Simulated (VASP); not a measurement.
# MnO2 (Pnnm) in VASP: notebook

MnO2 is run at these levels: PBE; tasks: single point.

All numbers are computed with VASP 6.6.1; they aren't measurements. Logs are shortened: lines on timing, memory, paths and dates and some standing lists are left out, and cuts for length are marked.

## 1. The cell of the first run

Symmetry: Pnnm, No. 58, orthorhombic system. Conventional cell: a = 4.020 Å, b = 4.142 Å, c = 2.657 Å, α = 90.00°, β = 90.00°, γ = 90.00°. Mn (site symmetry 2/m) has 6 O at 1.74 to 1.76 Å within 2.3 Å. O (site symmetry m) has 3 Mn at 1.74 to 1.76 Å and 1 O at 2.26 Å within 2.3 Å.

## 2. Single point, PBE, collinear spin, antiferromagnetic start

INCAR reads:

```
PREC = Accurate
ENCUT = 520
EDIFF = 1E-6
ISMEAR = 0
SIGMA = 0.01
LREAL = False
LASPH = True
NELM = 150
ALGO = Normal
ISIF = 2
LWAVE = False
LCHARG = True
ISPIN = 2
MAGMOM = 4 -4 0 0 0 0
LORBIT = 11
LMAXMIX = 4
GGA = PE
LVHAR = True
NBANDS = 38
KPAR = 4
```

KPOINTS reads:

```
Automatic mesh
0
Gamma
  8 8 12
```

POSCAR reads:

```
MnO2
1.0
    4.0201506131      0.0000000000      0.0000000000
    0.0000000000      4.1424441322      0.0000000000
    0.0000000000      0.0000000000      2.6572880703
Mn O
2 4
Direct
    0.0000000000      0.0000000000      0.0000000000
    0.5000000000      0.5000000000      0.5000000000
    0.7860076400      0.1770373300      0.5000000000
    0.7139923600      0.6770373300      0.0000000000
    0.2860076400      0.3229626700      0.0000000000
    0.2139923600      0.8229626700      0.5000000000
```

Potentials or basis: VASP PAW PBE potentials, release 64 (Mn_pv, O).

Command:

```sh
cat potpaw_PBE.64/Mn_pv/POTCAR potpaw_PBE.64/O/POTCAR > POTCAR
mpirun -np 4 vasp_std > vasp.out
```

OUTCAR:

```text
PREC = Accurate
   ENCUT = 520
   EDIFF = 1E-6
   ISMEAR = 0
   LREAL = False
   LASPH = True
   NELM = 150
   ISIF = 2
   ISPIN = 2
   LORBIT = 11
   GGA = PE

 ion  position               nearest neighbor table
   1  0.000  0.000  0.000-   3 1.74   6 1.74   3 1.74   6 1.74   5 1.76   4 1.76
   2  0.500  0.500  0.500-   4 1.74   5 1.74   4 1.74   5 1.74   3 1.76   6 1.76
   3  0.786  0.177  0.500-   1 1.74   1 1.74   2 1.76
   4  0.714  0.677  0.000-   2 1.74   2 1.74   1 1.76
   5  0.286  0.323  0.000-   2 1.74   2 1.74   1 1.76
   6  0.214  0.823  0.500-   1 1.74   1 1.74   2 1.76

  LATTYP: Found a simple orthorhombic cell.
 ALAT       =     2.6572880703
 B/A-ratio  =     1.5128772292
 C/A-ratio  =     1.5588991568

  Lattice vectors:

 A1 = (   0.0000000000,   0.0000000000,   2.6572880703)
 A2 = (   4.0201506131,   0.0000000000,   0.0000000000)
 A3 = (   0.0000000000,   4.1424441322,   0.0000000000)

Analysis of symmetry for initial positions (statically):
=====================================================================
 Subroutine PRICEL returns:
 Original cell was already a primitive cell.

 Routine SETGRP: Setting up the symmetry group for a
 simple orthorhombic supercell.

 Subroutine GETGRP returns: Found  8 space group operations
 (whereof  4 operations were pure point group operations)
 out of a pool of  8 trial point group operations.

The static configuration has the point symmetry C_2h.
 The point group associated with its full space group is D_2h.

Analysis of symmetry for dynamics (positions and initial velocities):
=====================================================================
 Subroutine PRICEL returns:
 Original cell was already a primitive cell.

 Routine SETGRP: Setting up the symmetry group for a
 simple orthorhombic supercell.

 Subroutine GETGRP returns: Found  8 space group operations
 (whereof  4 operations were pure point group operations)
 out of a pool of  8 trial point group operations.

The dynamic configuration has the point symmetry C_2h.
 The point group associated with its full space group is D_2h.

Analysis of structural, dynamic, and magnetic symmetry:
=====================================================================
 Subroutine PRICEL returns:
 Original cell was already a primitive cell.

 Routine SETGRP: Setting up the symmetry group for a
 simple orthorhombic supercell.

 Subroutine GETGRP returns: Found  8 space group operations
 (whereof  4 operations were pure point group operations)
 out of a pool of  8 trial point group operations.

The overall configuration has the point symmetry C_2h.
 The point group associated with its full space group is D_2h.

 Subroutine INISYM returns: Found  8 space group operations
 (whereof  4 operations are pure point group operations),
 and found     1 'primitive' translations

----------------------------------------------------------------------------------------

                                     Primitive cell

  volume of cell :      44.2525

  direct lattice vectors                    reciprocal lattice vectors
     4.020150613  0.000000000  0.000000000     0.248746899  0.000000000  0.000000000
     0.000000000  4.142444132  0.000000000     0.000000000  0.241403376  0.000000000
     0.000000000  0.000000000  2.657288070     0.000000000  0.000000000  0.376323520

  length of vectors
     4.020150613  4.142444132  2.657288070     0.248746899  0.241403376  0.376323520

  position of ions in fractional coordinates (direct lattice)
     0.000000000  0.000000000  0.000000000
     0.500000000  0.500000000  0.500000000
     0.786007640  0.177037330  0.500000000
     0.713992360  0.677037330  0.000000000
     0.286007640  0.322962670  0.000000000
     0.213992360  0.822962670  0.500000000

  ion indices of the primitive-cell ions
   primitive index   ion index
                 1           1
                 2           2
                 3           3
                 4           4
                 5           5
                 6           6

[... 52 lines left out ...]
 [... further k-points ...]
   k-points           NKPTS =    175   k-points in BZ     NKDIM =    175   number of bands    NBANDS=     38
   number of dos      NEDOS =    301   number of ions     NIONS =      6
   total plane-waves  NPLWV =  19200
   dimension x,y,z NGX =    30 NGY =   32 NGZ =   20
   dimension x,y,z NGXF=    60 NGYF=   64 NGZF=   40
   ions per type =               2   4
   NGX,Y,Z   is equivalent  to a cutoff of  12.41, 12.84, 12.51 a.u.
   NGXF,Y,Z  is equivalent  to a cutoff of  24.81, 25.68, 25.02 a.u.
 SYSTEM =  unknown system
   PREC   = accura    normal or accurate (medium, high low for compatibility)
   ISTART =      0    job   : 0-new  1-cont  2-samecut
   ICHARG =      2    charge: 1-file 2-atom 10-const
   ISPIN  =      2    spin polarized calculation?
   LNONCOLLINEAR =      F non collinear calculations
   LSORBIT =      F    spin-orbit coupling
   LASPH  =      T    aspherical Exc in radial PAW
   ENCUT  =  520.0 eV  38.22 Ry    6.18 a.u.   7.47  7.70  4.94*2*pi/ulx,y,z
   NELM   =    150;   NELMIN=  2; NELMDL= -5     # of ELM steps
   EDIFF  = 0.1E-05   stopping-criterion for ELM
   LREAL  =      F    real-space projection
   EDIFFG = 0.1E-04   stopping-criterion for IOM
   NSW    =      0    number of steps for IOM
   IBRION =     -1    ionic relax: 0-MD 1-quasi-New 2-CG
   NFREE  =      0    steps in history (QN), initial steepest desc. (CG)
   ISIF   =      2    stress and relaxation
   ISYM   =      2    0-nonsym 1-usesym 2-fastsym
   POTIM  = 0.5000    time-step for ionic-motion
   TEBEG  =    0.0;   TEEND  =   0.0 temperature during run
   PSTRESS=    0.0 pullay stress
   NELECT =      50.0000    total number of electrons
   NUPDOWN=      -1.0000    fix difference up-down
   EMIN   =  10.00;   EMAX   =-10.00  energy-range for DOS
   EFERMI =   0.00;   METHOD = LEGACY
   ISMEAR =     0;   SIGMA  =   0.01  broadening in eV -4-tet -1-fermi 0-gaus
   EFERMI_NEDOS =   21; number of points for ismear=-14 and -15
   IALGO  =     38    algorithm
   IMIX   =      4    mixing-type and parameters
     AMIX     =   0.40;   BMIX     =  1.00
     AMIX_MAG =   1.60;   BMIX_MAG =  1.00
  volume/ion in A,a.u.               =       7.38        49.77
  Fermi-wavevector in a.u.,A,eV,Ry     =   1.705110  3.222190 39.557560  2.907399
  Thomas-Fermi vector in A             =   2.784390
   LORBIT       =     11    0 simple, 1 ext, 2 COOP (PROOUT), +10 PAW based schemes
   GGA     = PE    functional components
   LHFCALC =     F    Hartree Fock is set to
   AEXX    =    0.0000 exact exchange contribution
   IVDW    =     0    specifies the selected vdW correction
   LEPSILON=     F    determine dielectric tensor
   LRPA    =     F    only Hartree local field effects (RPA)
 spin polarized calculation
 Gauss-broadening in eV      SIGMA  =   0.01
  energy-cutoff  :      520.00
  volume of cell :       44.25
 maximum number of plane-waves:      1226
 NGX is ok and might be reduce to    30
   NGX = 15   NGY = 15   NGZ =  9

 number of electron      49.9999996 magnetization      -0.0000000

 number of electron      49.9999996 magnetization       0.0000000

 Free energy of the ion-electron system (eV)
  ---------------------------------------------------
  ext. energy  EPLUGINS =         0.00000000
  ---------------------------------------------------
  free energy    TOTEN  =       -45.00479901 eV

  energy without entropy =      -45.00470481  energy(sigma->0) =      -45.00475191

 E-fermi :   8.7609     XC(G=0): -13.3935

 val. band max:        8.7577501163   @ k =   0.1250   0.1250   0.1667
 cond. band min:       8.7752946635   @ k =   0.3750   0.3750   0.0833
 fundamental gap:      0.0175445473
 Fermi energy:         8.7609428336

 spin component 1

 k-point     1 :       0.0000    0.0000    0.0000
  band No.  band energies     occupation
      1     -41.8443      1.00000
      2     -41.7501      1.00000
      3     -41.7297      1.00000
      4     -39.4796      1.00000
      5     -39.4354      1.00000
      6     -39.4260      1.00000
[... 949 lines left out ...]
     36      23.9210      0.00000
     37      24.5177      0.00000

 [... further k-points ...]

 spin component 2

 k-point     1 :       0.0000    0.0000    0.0000
  band No.  band energies     occupation
      1     -41.8443      1.00000
      2     -41.7501      1.00000
      3     -41.7297      1.00000
      4     -39.4796      1.00000
      5     -39.4354      1.00000
      6     -39.4260      1.00000
[... 949 lines left out ...]
     36      23.9210      0.00000
     37      24.5177      0.00000

 [... further k-points ...]

 [bands above 37 left out]

------------------------ aborting loop because EDIFF is reached ----------------------------------------

  FORCE on cell =-STRESS in cart. coord.  units (eV):
  Direction    XX          YY          ZZ          XY          YZ          ZX
  --------------------------------------------------------------------------------------
  -------------------------------------------------------------------------------------
  Total       24.2293016     25.0449254     29.7753323     -0.0000000      0.0000000      0.0000000
  in kB      877.2307691    906.7607300   1078.0268498     -0.0000000      0.0000000      0.0000000
  external PRESSURE =     954.0061163 kB  Pullay stress =       0.0000000 kB

 VOLUME and BASIS-vectors are now :
 -----------------------------------------------------------------------------
  energy-cutoff  :      520.00
  volume of cell :       44.25
      direct lattice vectors                 reciprocal lattice vectors
     4.020150613  0.000000000  0.000000000     0.248746899  0.000000000  0.000000000
     0.000000000  4.142444132  0.000000000     0.000000000  0.241403376  0.000000000
     0.000000000  0.000000000  2.657288070     0.000000000  0.000000000  0.376323520

 POSITION                                       TOTAL-FORCE (eV/Angst)
 -----------------------------------------------------------------------------------
      0.00000      0.00000      0.00000         0.000000      0.000000      0.000000
      2.01008      2.07122      1.32864         0.000000      0.000000      0.000000
      3.15987      0.73337      1.32864        -1.506116      0.970472      0.000000
      2.87036      2.80459      0.00000         1.506116      0.970472     -0.000000
      1.14979      1.33785      0.00000        -1.506116     -0.970472      0.000000
      0.86028      3.40908      1.32864         1.506116     -0.970472     -0.000000
 -----------------------------------------------------------------------------------
    total drift:                                0.000000      0.000000     -0.000000

  FREE ENERGIE OF THE ION-ELECTRON SYSTEM (eV)
  ---------------------------------------------------
  free  energy   TOTEN  =       -45.0047990071 eV

  energy  without entropy=      -45.0047048149  energy(sigma->0) =      -45.00475191

 total charge

# of ion       s       p       d       tot
------------------------------------------
    1        0.472   6.725   5.276  12.473
    2        0.472   6.725   5.276  12.473
    3        1.584   3.598   0.000   5.182
    4        1.584   3.598   0.000   5.182
    5        1.584   3.598   0.000   5.182
    6        1.584   3.598   0.000   5.182
--------------------------------------------------
tot          7.281  27.842  10.552  45.675

 magnetization (x)

# of ion       s       p       d       tot
------------------------------------------
    1        0.009   0.018   2.078   2.106
    2       -0.009  -0.018  -2.078  -2.106
    3        0.001   0.051   0.000   0.051
    4       -0.001  -0.051   0.000  -0.051
    5       -0.001  -0.051   0.000  -0.051
    6        0.001   0.051   0.000   0.051
--------------------------------------------------
tot          0.000   0.000   0.000   0.000
```

Wall time 3.2 min (4 MPI ranks of Intel Xeon Platinum 8259CL at 2.50GHz (Skylake/Cascade Lake), shared host); peak memory 0.46 GiB.

What came out:

```yaml
Free_energy: -45.0048 eV
Pressure: 95.4 GPa
Largest_force: 1.792 eV/Å
Band_gap_on_the_k_mesh: zero (filled and empty bands overlap)
Net_moment: 0.00 μB per cell
Site_moments: Mn +2.11, -2.11; O +0.05, -0.05 (each value once) μB
Valence_electrons_inside_the_program's_atomic_spheres: Mn 12.47; O 5.18
```

Forces on the atoms (eV/Å):
```
Mn   0.000  0.000  0.000
Mn   0.000  0.000  0.000
O   -1.506  0.970  0.000
O    1.506  0.970  0.000
O   -1.506 -0.970  0.000
O    1.506 -0.970  0.000
```

Stress tensor (GPa, compression positive):
```
 87.72   0.00   0.00
  0.00  90.68   0.00
  0.00   0.00 107.80
```

Caveat: the stress differs along the axes, from 88 to 108 GPa; semilocal functionals often make such compounds metallic where correlation or magnetic order opens a gap, which also shifts bond lengths; forces of over 1 eV/Å act on the atoms, so gaps and moduli don't describe the material at rest.

## 3. Single point, PBE, collinear spin, ferromagnetic start

This run uses another cell than the first one, of 9.22 Å³/atom.

INCAR reads:

```
SYSTEM = MnO2
ALGO = Normal
EDIFF = 1E-7
ENCUT = 520
GGA = PE
ISIF = 2
ISMEAR = 0
ISPIN = 2
LASPH = .TRUE.
LCHARG = .FALSE.
LMAXMIX = 4
LORBIT = 11
LREAL = .FALSE.
LWAVE = .FALSE.
MAGMOM = 5 5 0 0 0 0
NBANDS = 38
NELM = 150
PREC = Accurate
SIGMA = 0.01
```

KPOINTS reads:

```
k-points
0
G
  8 8 12
  0 0 0
```

Changes to POSCAR since step 2:

```diff
@@ -2,5 +2,5 @@
 1.0
-    4.0201506131      0.0000000000      0.0000000000
-    0.0000000000      4.1424441322      0.0000000000
-    0.0000000000      0.0000000000      2.6572880703
+    4.3305759700      0.0000000000      0.0000000000
+    0.0000000000      4.4623126700      0.0000000000
+    0.0000000000      0.0000000000      2.8624768000
 Mn O
```

Potentials or basis: VASP PAW PBE potentials, release 64 (Mn_pv, O).

Command:

```sh
cat potpaw_PBE.64/Mn_pv/POTCAR potpaw_PBE.64/O/POTCAR > POTCAR
mpirun -np 1 vasp_std > vasp.out
```

It took 18 min on 1 thread of Oxide Virtual Turin-like, shared host; peak memory 0.52 GiB.

The run converged. Its results:

```yaml
Free_energy: -47.6948 eV
Pressure: 7.2 GPa
Largest_force: 0.071 eV/Å
Band_gap_on_the_k_mesh: 0.14 eV (least direct gap 0.20 eV)
Net_moment: 6.00 μB per cell
Site_moments: Mn +2.71; O +0.09 μB
Valence_electrons_inside_the_program's_atomic_spheres: Mn 11.72; O 5.03
```

Forces on the atoms (eV/Å):
```
Mn   0.000  0.000  0.000
Mn   0.000  0.000  0.000
O   -0.070 -0.011  0.000
O    0.070 -0.011  0.000
O   -0.070  0.011  0.000
O    0.070  0.011  0.000
```

Stress tensor (GPa, compression positive):
```
7.10 0.00 0.00
0.00 7.45 0.00
0.00 0.00 6.90
```

Levels at points of the mesh, in eV from the valence-band top:
Spin up:
```csv
k point,band 25,band 26,band 27,band 28,band 29,band 30,band 31,band 32
"(0.00, 0.00, 0.00)",-1.20,-1.15,-0.72,-0.35,0.14,2.80,2.80,3.51
"(0.50, 0.00, 0.00)",-1.36,-1.36,-0.56,-0.56,2.33,2.33,2.54,2.54
"(0.00, 0.50, 0.00)",-1.36,-1.36,-0.71,-0.71,2.20,2.20,2.57,2.57
"(0.50, 0.50, 0.00)",-2.14,-2.14,0.00,0.00,1.57,1.57,2.76,2.76
"(0.00, 0.00, 0.50)",-1.12,-1.12,-0.12,-0.12,1.38,1.38,1.82,1.82
"(0.50, 0.00, 0.50)",-1.75,-1.75,-0.25,-0.25,0.41,0.41,3.29,3.29
"(0.00, 0.50, 0.50)",-2.12,-2.12,-0.06,-0.06,0.48,0.48,3.32,3.32
"(0.50, 0.50, 0.50)",-1.00,-1.00,-0.75,-0.75,1.84,1.84,2.01,2.01
```
Spin down:
| k point | band 20 | band 21 | band 22 | band 23 | band 24 | band 25 |
| --- | --- | --- | --- | --- | --- | --- |
| (0.00, 0.00, 0.00) | -0.91 | -0.85 | -0.53 | 0.26 | 0.47 | 0.62 |
| (0.50, 0.00, 0.00) | -2.77 | -1.06 | -1.06 | 0.85 | 0.85 | 1.21 |
| (0.00, 0.50, 0.00) | -2.83 | -1.25 | -1.25 | 0.85 | 0.85 | 1.21 |
| (0.50, 0.50, 0.00) | -2.45 | -1.93 | -1.93 | 0.20 | 0.20 | 0.63 |
| (0.00, 0.00, 0.50) | -3.09 | -2.32 | -2.32 | 1.19 | 1.19 | 1.44 |
| (0.50, 0.00, 0.50) | -3.08 | -1.32 | -1.32 | 0.39 | 0.39 | 1.20 |
| (0.00, 0.50, 0.50) | -2.75 | -1.73 | -1.73 | 0.30 | 0.30 | 1.20 |
| (0.50, 0.50, 0.50) | -1.79 | -1.47 | -1.47 | 1.14 | 1.14 | 1.24 |

Caveat: the cell stands under pressure; semilocal functionals underestimate gaps, and a narrow one can read as zero; the run started ferromagnetic, and an antiferromagnetic order may lie lower in energy. A k mesh can miss the band edges.
